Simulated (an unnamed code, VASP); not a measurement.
# SiO2 in VASP and in the unnamed code

```xyz
6
Lattice="4.2299 0.0000 0.0000 0.0000 4.2299 0.0000 0.0000 0.0000 2.7891" Properties=species:S:1:pos:R:3 pbc="T T T"
Si    2.1149    2.1149    1.3945
Si    0.0000    0.0000    0.0000
O     2.9373    2.9373    0.0000
O     0.8224    3.4075    1.3945
O     1.2926    1.2926    0.0000
O     3.4075    0.8224    1.3945
```

Alike in both runs: task single point; functional LDA; k mesh 6 × 6 × 8; occupations gaussian, width 0.05 eV; no spin polarisation.

|  | VASP | unnamed code |
| --- | --- | --- |
| version | VASP 6.6.1 | unnamed code |
| potentials or method | VASP PAW LDA potentials, release 64 (Si, O), cutoff 520 eV | scalar-relativistic, plane waves, PAW |
| valence electrons in the cell | 32 | 32 |

VASP gave:

```
gap on the k mesh at the Fermi level (eV)                     : 4.27
least direct gap on the mesh (eV)                             : 4.27
pressure (GPa)                                                : -23.5
traceless stress, the component that is largest in VASP (GPa) : -10.11
rms of the force components (eV/Å)                            : 0.106
```

Task: What did the unnamed code give for the same quantities?

Result: gap on the k mesh at the Fermi level (eV): 4.27; least direct gap on the mesh (eV): 4.27; pressure (GPa): -24.4; traceless stress, the component that is largest in VASP (GPa): -10.55; rms of the force components (eV/Å): 0.115.

LDA's correlation is that of Perdew and Zunger in VASP and of Perdew and Wang (1992) in the unnamed code. Atom by atom the forces differ by 0.010 eV/Å (rms over components).

How long it took:

- unnamed code: 5.7 s of wall time on 2 threads of an Arm Neoverse N1, started by `dft run input.yaml --threads 2 --pin off --max-ram 4096MiB --backend cpu --events-out ev --progress --plain --runs-dir out`.

Each time is that of a single run on a host shared with other jobs, which can slow it. A time includes anything else that the run computed. The unnamed code was a development build.
